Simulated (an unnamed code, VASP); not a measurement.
WS2: VASP beside the unnamed code

```
CELL_PARAMETERS angstrom
3.22300 0.00000 0.00000
-1.61150 2.79120 0.00000
0.00000 0.00000 32.29109
ATOMIC_POSITIONS crystal
S 0.33333 0.66667 0.45247
S 0.33333 0.66667 0.54754
W 0.66667 0.33333 0.50001
```

Alike in both runs: task single point; functional PBE; dispersion D3(BJ); k mesh 12 × 12 × 1; occupations gaussian, width 0.02 eV; no spin polarisation.

|  | VASP | unnamed code |
| --- | --- | --- |
| version | VASP 6.6.1 | unnamed code |
| potentials or method | VASP PAW PBE potentials, release 64 (S, W_sv) | scalar-relativistic, plane waves, PAW |
| plane-wave cutoff (eV) | 520 | 420 |
| valence electrons in the cell | 26 | 26 |

The unnamed code gave:

* gap on the k mesh at the Fermi level (eV): 1.39
* least direct gap on the mesh (eV): 1.61
* rms of the force components (eV/Å): 0.179

Which values does VASP return?

gap on the k mesh at the Fermi level (eV): 1.40; least direct gap on the mesh (eV): 1.61; rms of the force components (eV/Å): 0.180.

Neither program's run includes spin-orbit coupling.

How long it took:

|  | VASP | unnamed code |
| --- | --- | --- |
| wall time | not given | 11 s |
| run on | 1 core | 1 thread |
| processor | AMD EPYC 7R13 (Zen 3) | Arm Neoverse V2 |
| launch command | `mpirun -np 1 vasp_std > vasp.out` | `dft run input.yaml --threads 1 --pin off --max-ram 3072MiB --backend cpu --events-out ev --progress --plain --runs-dir out` |

Each time is that of a single run on a host shared with other jobs, which can slow it. A run may also have computed things that aren't shown. The unnamed code was a development build.
